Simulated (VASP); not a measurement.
# MgSi3N2 (P-6m2) in VASP: relaxation of cell and atoms with PBE

Aim: the relaxation of cell and atoms of MgSi3N2 with PBE.

Program: VASP 6.6.1. These are calculated values, not measurements. Logs are shortened: lines on timing, memory, paths and dates and some standing lists are left out, and cuts for length are marked.

## (1) The cell of the first run

The structure is hexagonal, space group P-6m2 (No. 187). Conventional cell: a = 5.119 Å, b = 5.119 Å, c = 5.075 Å, α = 90.00°, β = 90.00°, γ = 120.00°. Mg (site symmetry -6m2) has 5 Si at 2.54 to 2.96 Å and 6 N at 3.01 Å within 3.3 Å. Within 3.3 Å of Si (site symmetry -6m2) lie 2 Mg at 2.54 Å and 3 Si at 2.96 Å. Within 3.3 Å of Si (site symmetry -6m2) lie 2 Si at 2.54 Å and 3 Mg at 2.96 Å and 6 N at 3.01 Å. Within 3.3 Å of Si (site symmetry -6m2) lie 5 Si at 2.54 to 2.96 Å. Within 1.5 Å of N (site symmetry 3m) lie 1 N at 1.12 Å.

The cell was generated, and may not be a known phase.

## (2) Relaxation of cell and atoms, PBE

Input file INCAR:

```
ALGO = Normal
EDIFF = 1E-6
EDIFFG = -0.01
ENCUT = 600
GGA = PE
IBRION = 2
ISIF = 3
ISMEAR = 0
LASPH = True
LCHARG = False
LREAL = False
LWAVE = False
NELM = 80
NSW = 100
PREC = Accurate
SIGMA = 0.1
```

Input file KPOINTS:

```
k-points
0
Gamma
  12 12 8
```

Input file POSCAR:

```
MgSi3N2
1.0
    5.1185694790      0.0000000000      0.0000000000
   -2.5592847395      4.4328111999      0.0000000000
    0.0000000000      0.0000000000      5.0746976737
Mg Si N
1 3 2
Direct
    0.6666666667      0.3333333333      0.0000000000
    0.6666666667      0.3333333333      0.5000000000
    0.0000000000      0.0000000000      0.0000000000
    0.0000000000      0.0000000000      0.5000000000
    0.3333333333      0.6666666667      0.1106975295
    0.3333333333      0.6666666667      0.8893024705
```

Potentials or basis: VASP PAW PBE potentials, release 64 (Mg, Si, N).

The run is started by

```
> cat potpaw_PBE.64/Mg/POTCAR potpaw_PBE.64/Si/POTCAR potpaw_PBE.64/N/POTCAR > POTCAR
> mpirun -np 1 vasp_std > vasp.out
```

OUTCAR:

```text
EDIFF = 1E-6
   EDIFFG = -0.01
   ENCUT = 600
   GGA = PE
   IBRION = 2
   ISIF = 3
   ISMEAR = 0
   LASPH = True
   LREAL = False
   NELM = 80
   NSW = 100
   PREC = Accurate

 ion  position               nearest neighbor table
   1  0.667  0.333  0.000-   2 2.54   2 2.54   3 2.96   3 2.96   3 2.96
   2  0.667  0.333  0.500-   1 2.54   1 2.54   4 2.96   4 2.96   4 2.96
   3  0.000  0.000  0.000-   4 2.54   4 2.54   1 2.96   1 2.96   1 2.96
   4  0.000  0.000  0.500-   3 2.54   3 2.54   2 2.96   2 2.96   2 2.96
   5  0.333  0.667  0.111-   6 1.12
   6  0.333  0.667  0.889-   5 1.12

  LATTYP: Found a hexagonal cell.
 ALAT       =     5.1185694790
 C/A-ratio  =     0.9914288933

  Lattice vectors:

 A1 = (   5.1185694790,   0.0000000000,   0.0000000000)
 A2 = (  -2.5592847395,   4.4328111999,   0.0000000000)
 A3 = (   0.0000000000,   0.0000000000,   5.0746976737)

Analysis of symmetry for initial positions (statically):
=====================================================================
 Subroutine PRICEL returns:
 Original cell was already a primitive cell.

 Routine SETGRP: Setting up the symmetry group for a
 hexagonal supercell.

 Subroutine GETGRP returns: Found 12 space group operations
 (whereof 12 operations were pure point group operations)
 out of a pool of 24 trial point group operations.

The static configuration has the point symmetry D_3h.

Analysis of symmetry for dynamics (positions and initial velocities):
=====================================================================
 Subroutine PRICEL returns:
 Original cell was already a primitive cell.

 Routine SETGRP: Setting up the symmetry group for a
 hexagonal supercell.

 Subroutine GETGRP returns: Found 12 space group operations
 (whereof 12 operations were pure point group operations)
 out of a pool of 24 trial point group operations.

The dynamic configuration has the point symmetry D_3h.

 Subroutine INISYM returns: Found 12 space group operations
 (whereof 12 operations are pure point group operations),
 and found     1 'primitive' translations

----------------------------------------------------------------------------------------

                                     Primitive cell

  volume of cell :     115.1431

  direct lattice vectors                    reciprocal lattice vectors
     5.118569479  0.000000000  0.000000000     0.195367085  0.112795239  0.000000000
    -2.559284739  4.432811200  0.000000000     0.000000000  0.225590479  0.000000000
     0.000000000  0.000000000  5.074697674     0.000000000  0.000000000  0.197056074

  length of vectors
     5.118569479  5.118569479  5.074697674     0.225590479  0.225590479  0.197056074

  position of ions in fractional coordinates (direct lattice)
     0.666666667  0.333333333  0.000000000
     0.666666667  0.333333333  0.500000000
     0.000000000  0.000000000  0.000000000
     0.000000000  0.000000000  0.500000000
     0.333333333  0.666666667  0.110697530
     0.333333333  0.666666667  0.889302470

  ion indices of the primitive-cell ions
   primitive index   ion index
                 1           1
                 2           2
                 3           3
                 4           4
                 5           5
                 6           6

----------------------------------------------------------------------------------------

 KPOINTS: k-points

Automatic generation of k-mesh.
 Grid dimensions read from file:
 generate k-points for:   12   12    8

 Generating k-lattice:

  Cartesian coordinates                     Fractional coordinates (reciprocal lattice)
     0.016280590  0.009399603  0.000000000     0.083333333  0.000000000  0.000000000
     0.000000000  0.018799207  0.000000000     0.000000000  0.083333333  0.000000000
     0.000000000  0.000000000  0.024632009     0.000000000  0.000000000  0.125000000

  Length of vectors
     0.018799207  0.018799207  0.024632009

  Shift w.r.t. Gamma in fractional coordinates (k-lattice)
     0.000000000  0.000000000  0.000000000

 Subroutine IBZKPT returns following result:
 ===========================================

 Found     95 irreducible k-points:

 Following reciprocal coordinates:
            Coordinates               Weight
  0.000000  0.000000  0.000000      1.000000
  0.083333  0.000000  0.000000      6.000000
  0.166667  0.000000  0.000000      6.000000
  0.250000  0.000000  0.000000      6.000000
  0.333333  0.000000  0.000000      6.000000
  0.416667  0.000000  0.000000      6.000000
[... 16 lines left out ...]
  0.250000  0.000000  0.125000     12.000000
  0.333333  0.000000  0.125000     12.000000
 [... further k-points ...]
   k-points           NKPTS =     95   k-points in BZ     NKDIM =     95   number of bands    NBANDS=     16
   number of dos      NEDOS =    301   number of ions     NIONS =      6
   total plane-waves  NPLWV =  74088
   dimension x,y,z NGX =    42 NGY =   42 NGZ =   42
   dimension x,y,z NGXF=    84 NGYF=   84 NGZF=   84
   ions per type =               1   3   2
   NGX,Y,Z   is equivalent  to a cutoff of  13.64, 13.64, 13.76 a.u.
   NGXF,Y,Z  is equivalent  to a cutoff of  27.28, 27.28, 27.52 a.u.
 SYSTEM =  unknown system
   PREC   = accura    normal or accurate (medium, high low for compatibility)
   ISTART =      0    job   : 0-new  1-cont  2-samecut
   ICHARG =      2    charge: 1-file 2-atom 10-const
   ISPIN  =      1    spin polarized calculation?
   LNONCOLLINEAR =      F non collinear calculations
   LSORBIT =      F    spin-orbit coupling
   LASPH  =      T    aspherical Exc in radial PAW
   ENCUT  =  600.0 eV  44.10 Ry    6.64 a.u.  10.22 10.22 10.14*2*pi/ulx,y,z
   NELM   =     80;   NELMIN=  2; NELMDL= -5     # of ELM steps
   EDIFF  = 0.1E-05   stopping-criterion for ELM
   LREAL  =      F    real-space projection
   EDIFFG = -.1E-01   stopping-criterion for IOM
   NSW    =    100    number of steps for IOM
   IBRION =      2    ionic relax: 0-MD 1-quasi-New 2-CG
   NFREE  =      1    steps in history (QN), initial steepest desc. (CG)
   ISIF   =      3    stress and relaxation
   ISYM   =      2    0-nonsym 1-usesym 2-fastsym
   POTIM  = 0.5000    time-step for ionic-motion
   TEBEG  =    0.0;   TEEND  =   0.0 temperature during run
   PSTRESS=    0.0 pullay stress
   NELECT =      24.0000    total number of electrons
   NUPDOWN=      -1.0000    fix difference up-down
   EMIN   =  10.00;   EMAX   =-10.00  energy-range for DOS
   EFERMI =   0.00;   METHOD = LEGACY
   ISMEAR =     0;   SIGMA  =   0.10  broadening in eV -4-tet -1-fermi 0-gaus
   EFERMI_NEDOS =   21; number of points for ismear=-14 and -15
   IALGO  =     38    algorithm
   IMIX   =      4    mixing-type and parameters
     AMIX     =   0.40;   BMIX     =  1.00
     AMIX_MAG =   1.60;   BMIX_MAG =  1.00
  volume/ion in A,a.u.               =      19.19       129.50
  Fermi-wavevector in a.u.,A,eV,Ry     =   0.970657  1.834276 12.819076  0.942176
  Thomas-Fermi vector in A             =   2.100810
   LORBIT       =      0    0 simple, 1 ext, 2 COOP (PROOUT), +10 PAW based schemes
   GGA     = PE    functional components
   LHFCALC =     F    Hartree Fock is set to
   AEXX    =    0.0000 exact exchange contribution
   IVDW    =     0    specifies the selected vdW correction
   LEPSILON=     F    determine dielectric tensor
   LRPA    =     F    only Hartree local field effects (RPA)
 conjugate gradient relaxation of ions
 non-spin polarized calculation
 Gauss-broadening in eV      SIGMA  =   0.10
  energy-cutoff  :      600.00
  volume of cell :      115.14
 maximum number of plane-waves:      3869
 NGX is ok and might be reduce to    42

--------------------------------------- Ionic step        1  -------------------------------------------

 number of electron      24.0000002 magnetization

 Free energy of the ion-electron system (eV)
  ---------------------------------------------------
  ext. energy  EPLUGINS =         0.00000000
  ---------------------------------------------------
  free energy    TOTEN  =       -29.69483105 eV

  energy without entropy =      -29.68711606  energy(sigma->0) =      -29.69097356

------------------------ aborting loop because EDIFF is reached ----------------------------------------

  FORCE on cell =-STRESS in cart. coord.  units (eV):
  Direction    XX          YY          ZZ          XY          YZ          ZX
  --------------------------------------------------------------------------------------
  -------------------------------------------------------------------------------------
  Total        0.6063436      0.6063436     -0.8398933      0.0000000      0.0000000      0.0000000
  in kB        8.4370646      8.4370646    -11.6868286      0.0000000      0.0000000      0.0000000
  external PRESSURE =       1.7291002 kB  Pullay stress =       0.0000000 kB
[... 101 lines left out ...]
  FREE ENERGIE OF THE ION-ELECTRON SYSTEM (eV)
  ---------------------------------------------------
  free  energy   TOTEN  =       -29.7009528599 eV

  energy  without entropy=      -29.6936188842  energy(sigma->0) =      -29.69728587

[... ionic steps 4 to 18 ...]

--------------------------------------- Ionic step       19  -------------------------------------------

 number of electron      24.0000003 magnetization

------------------------ aborting loop because EDIFF is reached ----------------------------------------
[... 75 lines left out ...]
--------------------------------------- Ionic step       21  -------------------------------------------

 number of electron      24.0000003 magnetization

 Free energy of the ion-electron system (eV)
  ---------------------------------------------------
  ext. energy  EPLUGINS =         0.00000000
  ---------------------------------------------------
  free energy    TOTEN  =       -29.72544827 eV

  energy without entropy =      -29.72014077  energy(sigma->0) =      -29.72279452

 E-fermi :   3.7895     XC(G=0):  -8.9696

 val. band max:        3.7163815005   @ k =   0.4167   0.1667   0.5000
 cond. band min:       3.8177835911   @ k =   0.1667   0.0000   0.5000
 fundamental gap:      0.1014020906
 Fermi energy:         3.7894882343

 k-point     1 :       0.0000    0.0000    0.0000
  band No.  band energies     occupation
      1     -20.2287      2.00000
      2      -6.2075      2.00000
      3      -5.8966      2.00000
      4      -4.0553      2.00000
      5      -4.0553      2.00000
      6      -2.3888      2.00000
[... 433 lines left out ...]
      3      -5.7919      2.00000
      4      -4.1207      2.00000
      5      -3.9539      2.00000
      6      -3.1238      2.00000
[... 8 lines left out ...]
     15       5.3825      0.00000
     16       5.6052      0.00000

 [... further k-points ...]

------------------------ aborting loop because EDIFF is reached ----------------------------------------

  FORCE on cell =-STRESS in cart. coord.  units (eV):
  Direction    XX          YY          ZZ          XY          YZ          ZX
  --------------------------------------------------------------------------------------
  -------------------------------------------------------------------------------------
  Total       -0.0416786     -0.0416786     -0.0069381      0.0000000      0.0000000      0.0000000
  in kB       -0.5723864     -0.5723864     -0.0952829      0.0000000      0.0000000      0.0000000
  external PRESSURE =      -0.4133519 kB  Pullay stress =       0.0000000 kB
[... 21 lines left out ...]
  FREE ENERGIE OF THE ION-ELECTRON SYSTEM (eV)
  ---------------------------------------------------
  free  energy   TOTEN  =       -29.7254482684 eV

  energy  without entropy=      -29.7201407671  energy(sigma->0) =      -29.72279452

 reached required accuracy - stopping structural energy minimisation
```

Run time: 37 min. Hardware: 1 thread of Intel Xeon Platinum 8488C (Sapphire Rapids), shared host; peak memory 0.44 GiB.

Results:

```yaml
Free_energy: -29.7254 eV
Relaxed_volume: 19.44 Å³/atom
Relaxed_cell: a = 5.198 Å, b = 5.198 Å, c = 4.986 Å, α = 90.00°, β = 90.00°, γ = 120.00°
Space_group_after_relaxing_to_0.1_Å: P-6m2 (No. 187)
Energy_gained_by_relaxing: 5.1 meV/atom
Ionic_steps: 21
Pressure_after_relaxing: 0.0 GPa
Largest_force_after_relaxing: 0.006 eV/Å
Band_gap_on_the_k_mesh: zero (bands 12 and 13 overlap by 1.31 eV)
```

Forces in eV/Å, atoms in the order of the input:
```
Mg   0.000  0.000  0.000
Si   0.000  0.000  0.000
Si   0.000  0.000  0.000
Si   0.000  0.000  0.000
N    0.000  0.000  0.006
N    0.000  0.000 -0.006
```

Step by step:
| step | energy change (eV) | largest force (eV/Å) | pressure (GPa) | volume (Å³) |
| --- | --- | --- | --- | --- |
| 1 | 0.0000 | 1.0147 | 0.17 | 115.14 |
| 2 | 0.2953 | 6.7798 | -4.89 | 115.48 |
| 3 | -0.0061 | 0.1674 | -0.52 | 115.18 |
| 4 | -0.0269 | 0.0841 | 0.41 | 114.42 |
| 5 | -0.0272 | 0.1141 | 0.53 | 114.33 |
| 6 | -0.0222 | 1.2475 | -0.39 | 115.04 |
| 7 | -0.0276 | 0.1940 | 0.32 | 114.48 |
| 8 | -0.0291 | 0.1171 | 0.28 | 115.04 |
| 9 | -0.0301 | 0.0381 | 0.21 | 116.11 |
| 10 | -0.0301 | 0.0208 | 0.22 | 115.97 |
| 11 | -0.0302 | 0.2655 | -0.08 | 116.38 |
| 12 | -0.0303 | 0.1500 | 0.03 | 116.21 |
| 13 | -0.0305 | 0.0821 | 0.02 | 116.39 |
| 14 | -0.0306 | 0.0192 | 0.00 | 116.55 |
| 15 | -0.0306 | 0.0048 | 0.00 | 116.62 |
| 16 | -0.0306 | 0.0109 | -0.01 | 116.63 |
| 17 | -0.0306 | 0.0101 | -0.01 | 116.63 |
| 18 | -0.0306 | 0.0127 | -0.03 | 116.64 |
| 19 | -0.0306 | 0.0326 | -0.05 | 116.65 |
| 20 | -0.0306 | 0.0227 | -0.05 | 116.66 |
| 21 | -0.0306 | 0.0056 | -0.04 | 116.66 |

Final structure:
```
Mg Si N
1.0
     5.19793    0.00000    0.00000
    -2.59896    4.50154    0.00000
     0.00000    0.00000    4.98589
Mg Si N
1 3 2
Direct
  0.66667 0.33333 0.00000
  0.66667 0.33333 0.50000
  0.00000 0.00000 0.00000
  0.00000 0.00000 0.50000
  0.33333 0.66667 0.11329
  0.33333 0.66667 0.88671
```

Caveat: the standard files for N, O and F lose accuracy on very short bonds.

The gap in the log of VASP goes by the Fermi energy; the results here count the filled bands.